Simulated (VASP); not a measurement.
# Si8C7 (P1) in VASP: single point with PBE0

Aim: the single point of Si8C7 with PBE0.

Program: VASP 6.6.1. These are calculated values, not measurements. Logs are shortened: lines on timing, memory, paths and dates and some standing lists are left out, and cuts for length are marked.

### 1 The cell of the first run

The typed cell holds 15 atoms: a = 8.720 Å, b = 4.360 Å, c = 4.360 Å, α = 90.00°, β = 90.00°, γ = 90.00°.

### 2 Single point, PBE0

File POSCAR:

```
Si8C7
1.0
    8.7200000000      0.0000000000      0.0000000000
    0.0000000000      4.3600000000      0.0000000000
    0.0000000000      0.0000000000      4.3600000000
Si C
8 7
Direct
    0.9964900000      0.9993630000      0.0008910000
    0.9988430000      0.4881940000      0.4965050000
    0.2499520000      0.9946280000      0.4980240000
    0.2530460000      0.4973580000      0.0076300000
    0.5023850000      0.9974070000      0.9970470000
    0.4973940000      0.4971350000      0.5118960000
    0.7495520000      0.0039280000      0.5095640000
    0.7462830000      0.5050890000      0.9964950000
    0.1209200000      0.2577900000      0.2438020000
    0.1191340000      0.7410290000      0.7550760000
    0.3708200000      0.2530710000      0.7592030000
    0.3792360000      0.7397620000      0.2435500000
    0.6322070000      0.2582740000      0.2421450000
    0.8717790000      0.2413630000      0.7556510000
    0.8775900000      0.7446340000      0.2550440000
```

File INCAR.step1:

```
PREC     = Accurate       # precision mode
ENCUT    = 520            # plane-wave cutoff, eV
EDIFF    = 1E-5           # SCF threshold, eV
ISMEAR   = 0              # smearing method
SIGMA    = 0.01           # smearing width, eV
LREAL    = False          # projectors in reciprocal space
LASPH    = True           # aspherical terms in the spheres
NELM     = 120            # most SCF steps
ALGO     = Normal         # electronic algorithm
ISIF     = 2              # what is computed and relaxed
LWAVE    = True           # write WAVECAR
LCHARG   = False          # write CHGCAR
NBANDS   = 43             # bands
GGA      = PE             # functional
GGA_COMPAT= False
```

File INCAR.step2:

```
PREC     = Accurate       # precision mode
ENCUT    = 520            # plane-wave cutoff, eV
EDIFF    = 1E-6           # SCF threshold, eV
ISMEAR   = 0              # smearing method
SIGMA    = 0.01           # smearing width, eV
LREAL    = False          # projectors in reciprocal space
LASPH    = True           # aspherical terms in the spheres
NELM     = 120            # most SCF steps
ALGO     = Normal         # electronic algorithm
ISIF     = 2              # what is computed and relaxed
LWAVE    = False          # write WAVECAR
LCHARG   = False          # write CHGCAR
GGA      = PE             # functional
LHFCALC  = True           # exact exchange
AEXX     = 0.25           # exact-exchange fraction
PRECFOCK = Fast         
NBANDS   = 43             # bands
ISTART   = 1            
GGA_COMPAT= False
```

File KPOINTS:

```
Automatic mesh
0
Gamma
  1 1 1
```

Potentials or basis: VASP PAW PBE potentials, release 64 (Si, C).

The run is started by

```console
$ cat potpaw_PBE.64/Si/POTCAR potpaw_PBE.64/C/POTCAR > POTCAR
$ cp INCAR.step1 INCAR
$ mpirun -np 1 vasp_gam > vasp.out
$ cp INCAR.step2 INCAR
$ mpirun -np 1 vasp_gam > vasp.out
```

OUTCAR:

```text
PREC = Accurate
   ENCUT = 520
   EDIFF = 1E-6
   ISMEAR = 0
   LREAL = False
   LASPH = True
   NELM = 120
   ISIF = 2
   GGA = PE
   LHFCALC = True
   AEXX = 0.25
   PRECFOCK = Fast
   ISTART = 1

 ion  position               nearest neighbor table
   1  0.996  0.999  0.001-  14 1.85  15 1.88  10 1.89   9 1.89   2 3.04   7 3.04   2 3.06   8 3.07
                             7 3.09   3 3.10   8 3.10   2 3.10   3 3.11   4 3.12   4 3.13   2 3.13
   2  0.999  0.488  0.497-   9 1.83  15 1.86  10 1.89  14 1.91   7 3.03   1 3.04   1 3.06   3 3.07
                             4 3.08   8 3.10   8 3.10   1 3.10   3 3.11   7 3.13   1 3.13   4 3.14
   3  0.250  0.995  0.498-  11 1.92  12 1.93  10 1.94   9 1.95   4 3.05   6 3.06   4 3.06   2 3.07
                             6 3.08   5 3.10   1 3.10   5 3.10   4 3.10   2 3.11   1 3.11   4 3.12
   4  0.253  0.497  0.008-  11 1.83  12 1.84   9 1.87  10 1.92   6 3.04   3 3.05   6 3.06   3 3.06
                             2 3.08   5 3.08   5 3.08   3 3.10   1 3.12   3 3.12   1 3.13   2 3.14
   5  0.502  0.997  0.997-  12 1.89  11 1.91  13 1.93   8 3.02   7 3.03   6 3.04   6 3.04   8 3.07
                             4 3.08   4 3.08   3 3.10   3 3.10   7 3.10   6 3.13   6 3.13
   6  0.497  0.497  0.512-  11 1.87  12 1.88  13 1.96   8 3.03   4 3.04   5 3.04   5 3.04   3 3.06
                             4 3.06   7 3.08   3 3.08   7 3.12   8 3.12   5 3.13   5 3.13
   7  0.750  0.004  0.510-  14 1.83  13 1.91  15 1.94   5 3.03   2 3.03   1 3.04   8 3.04   8 3.05
                             6 3.08   1 3.09   5 3.10   6 3.12   8 3.12   8 3.13   2 3.13
   8  0.746  0.505  0.996-  13 1.82  14 1.90  15 1.92   5 3.02   6 3.03   7 3.04   7 3.05   1 3.07
                             5 3.07   2 3.10   2 3.10   1 3.10   7 3.12   6 3.12   7 3.13
   9  0.121  0.258  0.244-   2 1.83   4 1.87   1 1.89   3 1.95
  10  0.119  0.741  0.755-   1 1.89   2 1.89   4 1.92   3 1.94
  11  0.371  0.253  0.759-   4 1.83   6 1.87   5 1.91   3 1.92
  12  0.379  0.740  0.244-   4 1.84   6 1.88   5 1.89   3 1.93
  13  0.632  0.258  0.242-   8 1.82   7 1.91   5 1.93   6 1.96
  14  0.872  0.241  0.756-   7 1.83   1 1.85   8 1.90   2 1.91
  15  0.878  0.745  0.255-   2 1.86   1 1.88   8 1.92   7 1.94

  LATTYP: Found a simple tetragonal cell.
 ALAT       =     4.3600000000
 C/A-ratio  =     2.0000000000

  Lattice vectors:

 A1 = (   0.0000000000,   4.3600000000,   0.0000000000)
 A2 = (   0.0000000000,   0.0000000000,   4.3600000000)
 A3 = (   8.7200000000,   0.0000000000,   0.0000000000)

Analysis of symmetry for initial positions (statically):
=====================================================================
 Subroutine PRICEL returns:
 Original cell was already a primitive cell.

 Routine SETGRP: Setting up the symmetry group for a
 simple tetragonal supercell.

 Subroutine GETGRP returns: Found  1 space group operations
 (whereof  1 operations were pure point group operations)
 out of a pool of 16 trial point group operations.

The static configuration has the point symmetry C_1 .

Analysis of symmetry for dynamics (positions and initial velocities):
=====================================================================
 Subroutine PRICEL returns:
 Original cell was already a primitive cell.

 Routine SETGRP: Setting up the symmetry group for a
 simple tetragonal supercell.

 Subroutine GETGRP returns: Found  1 space group operations
 (whereof  1 operations were pure point group operations)
 out of a pool of 16 trial point group operations.

The dynamic configuration has the point symmetry C_1 .

 Subroutine INISYM returns: Found  1 space group operations
 (whereof  1 operations are pure point group operations),
 and found     1 'primitive' translations

----------------------------------------------------------------------------------------

                                     Primitive cell

  volume of cell :     165.7637

  direct lattice vectors                    reciprocal lattice vectors
     8.720000000  0.000000000  0.000000000     0.114678899  0.000000000  0.000000000
     0.000000000  4.360000000  0.000000000     0.000000000  0.229357798  0.000000000
     0.000000000  0.000000000  4.360000000     0.000000000  0.000000000  0.229357798

  length of vectors
     8.720000000  4.360000000  4.360000000     0.114678899  0.229357798  0.229357798

  position of ions in fractional coordinates (direct lattice)
     0.996490000  0.999363000  0.000891000
     0.998843000  0.488194000  0.496505000
     0.249952000  0.994628000  0.498024000
     0.253046000  0.497358000  0.007630000
     0.502385000  0.997407000  0.997047000
     0.497394000  0.497135000  0.511896000
     0.749552000  0.003928000  0.509564000
     0.746283000  0.505089000  0.996495000
     0.120920000  0.257790000  0.243802000
     0.119134000  0.741029000  0.755076000
     0.370820000  0.253071000  0.759203000
     0.379236000  0.739762000  0.243550000
     0.632207000  0.258274000  0.242145000
     0.871779000  0.241363000  0.755651000
     0.877590000  0.744634000  0.255044000

  ion indices of the primitive-cell ions
   primitive index   ion index
                 1           1
                 2           2
                 3           3
                 4           4
                 5           5
                 6           6
                 7           7
                 8           8
                 9           9
                10          10
                11          11
                12          12
                13          13
                14          14
                15          15

----------------------------------------------------------------------------------------

 KPOINTS: Automatic mesh

Automatic generation of k-mesh.
 Grid dimensions read from file:
 generate k-points for:    1    1    1

 Generating k-lattice:

  Cartesian coordinates                     Fractional coordinates (reciprocal lattice)
     0.114678899  0.000000000  0.000000000     1.000000000  0.000000000  0.000000000
     0.000000000  0.229357798  0.000000000     0.000000000  1.000000000  0.000000000
     0.000000000  0.000000000  0.229357798     0.000000000  0.000000000  1.000000000

  Length of vectors
     0.114678899  0.229357798  0.229357798

  Shift w.r.t. Gamma in fractional coordinates (k-lattice)
     0.000000000  0.000000000  0.000000000

 Subroutine IBZKPT returns following result:
 ===========================================

 Found      1 irreducible k-points:

 Following reciprocal coordinates:
            Coordinates               Weight
  0.000000  0.000000  0.000000      1.000000
   k-points           NKPTS =      1   k-points in BZ     NKDIM =      1   number of bands    NBANDS=     43
   number of dos      NEDOS =    301   number of ions     NIONS =     15
   total plane-waves  NPLWV =  71680
   dimension x,y,z NGX =    70 NGY =   32 NGZ =   32
   dimension x,y,z NGXF=   140 NGYF=   64 NGZF=   64
   ions per type =               8   7
   NGX,Y,Z   is equivalent  to a cutoff of  13.35, 12.20, 12.20 a.u.
   NGXF,Y,Z  is equivalent  to a cutoff of  26.69, 24.40, 24.40 a.u.
 SYSTEM =  unknown system
   PREC   = accura    normal or accurate (medium, high low for compatibility)
   ISTART =      1    job   : 0-new  1-cont  2-samecut
   ICHARG =      0    charge: 1-file 2-atom 10-const
   ISPIN  =      1    spin polarized calculation?
   LNONCOLLINEAR =      F non collinear calculations
   LSORBIT =      F    spin-orbit coupling
   LASPH  =      T    aspherical Exc in radial PAW
   ENCUT  =  520.0 eV  38.22 Ry    6.18 a.u.  16.21  8.11  8.11*2*pi/ulx,y,z
   NELM   =    120;   NELMIN=  2; NELMDL=  0     # of ELM steps
   EDIFF  = 0.1E-05   stopping-criterion for ELM
   LREAL  =      F    real-space projection
   EDIFFG = 0.1E-04   stopping-criterion for IOM
   NSW    =      0    number of steps for IOM
   IBRION =     -1    ionic relax: 0-MD 1-quasi-New 2-CG
   NFREE  =      0    steps in history (QN), initial steepest desc. (CG)
   ISIF   =      2    stress and relaxation
   ISYM   =      3    0-nonsym 1-usesym 2-fastsym
   POTIM  = 0.5000    time-step for ionic-motion
   TEBEG  =    0.0;   TEEND  =   0.0 temperature during run
   PSTRESS=    0.0 pullay stress
   NELECT =      60.0000    total number of electrons
   NUPDOWN=      -1.0000    fix difference up-down
   EMIN   =  10.00;   EMAX   =-10.00  energy-range for DOS
   EFERMI =   0.00;   METHOD = LEGACY
   ISMEAR =     0;   SIGMA  =   0.01  broadening in eV -4-tet -1-fermi 0-gaus
   EFERMI_NEDOS =   21; number of points for ismear=-14 and -15
   IALGO  =     38    algorithm
   IMIX   =      1    mixing-type and parameters
     AMIX     =   0.40;   BMIX     =  1.00
     AMIX_MAG =   1.60;   BMIX_MAG =  1.00
  volume/ion in A,a.u.               =      11.05        74.58
  Fermi-wavevector in a.u.,A,eV,Ry     =   1.166708  2.204758 18.520346  1.361207
  Thomas-Fermi vector in A             =   2.303217
   LORBIT       =      0    0 simple, 1 ext, 2 COOP (PROOUT), +10 PAW based schemes
   GGA     = PE    functional components
   LHFCALC =     T    Hartree Fock is set to
   PRECFOCK=fast      Normal, Fast or Accurate (Low or Medium for compatibility)
   ENCUT4O =  -1.0   cutoff for four orbital integrals eV
   NKREDX  =     1    reduce k-point grid by
   NKREDY  =     1    reduce k-point grid by
   NKREDZ  =     1    reduce k-point grid by
   AEXX    =    0.2500 exact exchange contribution
   HFSCREEN=    0.0000 screening length (either q_TF or 0.3 A-1)
   HFSCREENC=   0.0000 screening length for correlation (either q_TF or 0.3 A-1)
   ENCUTFOCK=  -1.0 apply spherical cutoff to Coloumb kernel
   IVDW    =     0    specifies the selected vdW correction
   LEPSILON=     F    determine dielectric tensor
   LRPA    =     F    only Hartree local field effects (RPA)
 non-spin polarized calculation
 Gauss-broadening in eV      SIGMA  =   0.01
  energy-cutoff  :      520.00
  volume of cell :      165.76
 maximum number of plane-waves:      2223
 NGX is ok and might be reduce to    70

 number of electron      59.9999994 magnetization

 Free energy of the ion-electron system (eV)
  ---------------------------------------------------
  ext. energy  EPLUGINS =         0.00000000
  ---------------------------------------------------
  free energy    TOTEN  =      -127.89032977 eV

  energy without entropy =     -127.89032977  energy(sigma->0) =     -127.89032977

 E-fermi :   8.5796     XC(G=0):  -8.8041

 val. band max:        8.4820847679   @ k =   0.0000   0.0000   0.0000
 cond. band min:       9.7833598044   @ k =   0.0000   0.0000   0.0000
 fundamental gap:      1.3012750365
 Fermi energy:         8.5796146183

 k-point     1 :       0.0000    0.0000    0.0000
  band No.  band energies     occupation
      1      -9.9689      2.00000
      2      -8.5138      2.00000
      3      -8.0132      2.00000
      4      -5.0541      2.00000
      5      -4.9409      2.00000
      6      -4.6017      2.00000
[... 34 lines left out ...]
     41      13.9685      0.00000
     42      14.9418      0.00000
 [bands above 42 left out]

------------------------ aborting loop because EDIFF is reached ----------------------------------------

  FORCE on cell =-STRESS in cart. coord.  units (eV):
  Direction    XX          YY          ZZ          XY          YZ          ZX
  --------------------------------------------------------------------------------------
  -------------------------------------------------------------------------------------
  Total      -28.1213909     13.0807023      9.3780970      2.6869481     -0.7348143      0.8531604
  in kB     -271.8052973    126.4305942     90.6433275     25.9705048     -7.1022956      8.2461606
  external PRESSURE =     -18.2437919 kB  Pullay stress =       0.0000000 kB

 VOLUME and BASIS-vectors are now :
 -----------------------------------------------------------------------------
  energy-cutoff  :      520.00
  volume of cell :      165.76
      direct lattice vectors                 reciprocal lattice vectors
     8.720000000  0.000000000  0.000000000     0.114678899  0.000000000  0.000000000
     0.000000000  4.360000000  0.000000000     0.000000000  0.229357798  0.000000000
     0.000000000  0.000000000  4.360000000     0.000000000  0.000000000  0.229357798

 POSITION                                       TOTAL-FORCE (eV/Angst)
 -----------------------------------------------------------------------------------
      8.68939      4.35722      0.00388         2.059939     -0.388454      1.022841
      8.70991      2.12853      2.16476         1.485175      0.772741      0.103992
      2.17958      4.33658      2.17138        -2.017286      0.360307     -0.192499
      2.20656      2.16848      0.03327        -2.620368      0.146402     -0.252387
      4.38080      4.34869      4.34712        -1.519727      0.593829      0.548632
      4.33728      2.16751      2.23187        -1.630088     -0.769699     -0.696912
      6.53609      0.01713      2.22170         1.968177     -0.741656     -1.651072
      6.50759      2.20219      4.34472         2.623859      0.728917      0.595893
      1.05442      1.12396      1.06298         0.819929     -1.312860      0.448767
      1.03885      3.23089      3.29213         0.515467      0.200870     -0.312980
      3.23355      1.10339      3.31013        -0.119690     -1.137559     -0.906470
      3.30694      3.22536      1.06188         2.103281      0.920671      0.733065
      5.51285      1.12607      1.05575        -1.713025     -0.868845      0.651091
      7.60191      1.05234      3.29464        -2.242570      0.975958     -0.286941
      7.65258      3.24660      1.11199         0.286928      0.519379      0.194982
 -----------------------------------------------------------------------------------
    total drift:                               -0.001255     -0.000773      0.000200

  FREE ENERGIE OF THE ION-ELECTRON SYSTEM (eV)
  ---------------------------------------------------
  free  energy   TOTEN  =      -127.8903297714 eV

  energy  without entropy=     -127.8903297714  energy(sigma->0) =     -127.89032977
```

Wall time 76 s (1 thread of Intel Xeon (Emerald Rapids), shared host); peak memory 0.25 GiB.

What came out:

```yaml
Free_energy: -127.8903 eV
Pressure: -1.8 GPa
Largest_force: 2.788 eV/Å
```

Forces in eV/Å, atoms in the order of the input:
```
Si   2.060 -0.388  1.023
Si   1.485  0.773  0.104
Si  -2.017  0.360 -0.192
Si  -2.620  0.146 -0.252
Si  -1.520  0.594  0.549
Si  -1.630 -0.770 -0.697
Si   1.968 -0.742 -1.651
Si   2.624  0.729  0.596
C    0.820 -1.313  0.449
C    0.515  0.201 -0.313
C   -0.120 -1.138 -0.906
C    2.103  0.921  0.733
C   -1.713 -0.869  0.651
C   -2.243  0.976 -0.287
C    0.287  0.519  0.195
```

Caveat: the k points lie up to 1.44 Å⁻¹ apart, too coarse for converged energies, forces and pressures; the PAW data sets were made with another functional, which shifts forces and pressure a little.
